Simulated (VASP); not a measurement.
Input of a VASP 6.6.1 run:

INCAR

```
SYSTEM = MnAl3
PREC = Accurate
ENCUT = 520
EDIFF = 1E-6
ISMEAR = 0
SIGMA = 0.1
LREAL = .False.
LASPH = .True.
NELM = 150
ALGO = Normal
ISIF = 2
LWAVE = .False.
LCHARG = .False.
MAGMOM = 0 0 0 0 0 0 0 0 0 0 0 4
LORBIT = 11
LSORBIT = .True.
GGA_COMPAT = .False.
LORBMOM = .True.
LMAXMIX = 4
GGA = PS
NBANDS = 36
```

KPOINTS

```
Automatic mesh
0
Gamma
  12 12 12
  0 0 0
```

POSCAR

```
MnAl3
1.0
    0.0000000000      3.0078250287      3.0078250287
    3.0078250287      0.0000000000      3.0078250287
    3.0078250287      3.0078250287      0.0000000000
Al Mn
3 1
Direct
    0.2500000000      0.2500000000      0.2500000000
    0.7500000000      0.7500000000      0.7500000000
    0.5000000000      0.5000000000      0.5000000000
    0.0000000000      0.0000000000      0.0000000000
```

Potentials or basis: VASP PAW PBE potentials, release 64 (Al, Mn_pv).

Run with:

```sh
$ cat potpaw_PBE.64/Al/POTCAR potpaw_PBE.64/Mn_pv/POTCAR > POTCAR
$ mpirun -np 1 vasp_ncl > vasp.out
```

(1) What does it give for the pressure?

(2) What does it give for the net moment?

Results:

(1) 0.1 GPa.

(2) 1.38 μB per cell.

Caveat: the PAW data sets were made with another functional, which shifts forces and pressure a little.

The PBEsol single point with spin-orbit coupling behind this (4 atoms in its input) needed 22 min (wall time) on one MPI rank of virtual AMD Turin. The host was shared, so the time is rough.
